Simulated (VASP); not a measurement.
LiTlS2, 4 atoms in the cell. Symmetry: R3m, No. 160, trigonal system. Conventional cell: a = 4.062 Å, b = 4.062 Å, c = 19.887 Å, α = 90.00°, β = 90.00°, γ = 120.00°. Li (site symmetry 3m) has 4 S at 2.40 to 2.52 Å within 3.2 Å. Within 3.2 Å of Tl (site symmetry 3m) lie 4 S at 2.41 to 2.63 Å. S (site symmetry 3m) has 3 Li at 2.40 Å and 1 Tl at 2.41 Å within 3.2 Å. Within 3.3 Å of S (site symmetry 3m) lie 1 Li at 2.52 Å and 3 Tl at 2.63 Å.  This cell differs from its parent crystal: uniaxial z strain -0.9%.

| Quantity | Value |
| --- | --- |
| Program | VASP 6.6.1 |
| Task | single point |
| Functional | PBE |
| Potentials or basis | VASP PAW PBE potentials, release 64 (Li_sv, Tl_d, S) |
| Cutoff | 520 eV |
| k mesh | 8 × 8 × 8 |
| Occupations | fermi-dirac, width 0.02 eV |
| Spin | no spin polarisation |
| Dipole correction | no |
| Further INCAR settings | ALGO = Normal; EDIFF = 1e-07; NBANDS = 22 |

Potentials or basis: VASP PAW PBE potentials, release 64 (Li_sv, Tl_d, S).

Launch:

```sh
$ cat potpaw_PBE.64/Li_sv/POTCAR potpaw_PBE.64/Tl_d/POTCAR potpaw_PBE.64/S/POTCAR > POTCAR
$ mpirun -np 1 vasp_std > vasp.out
```

Hardware: 1 thread of Intel(R) Xeon(R) 6975P-C (Granite Rapids), with other jobs on the host.

Problem. How long does it take, and how much memory?

Solution. It took 3.3 min on 1 thread of Intel(R) Xeon(R) 6975P-C (Granite Rapids), on a shared host, peak memory 0.46 GiB. Counts: scf iterations 16, k points 65.
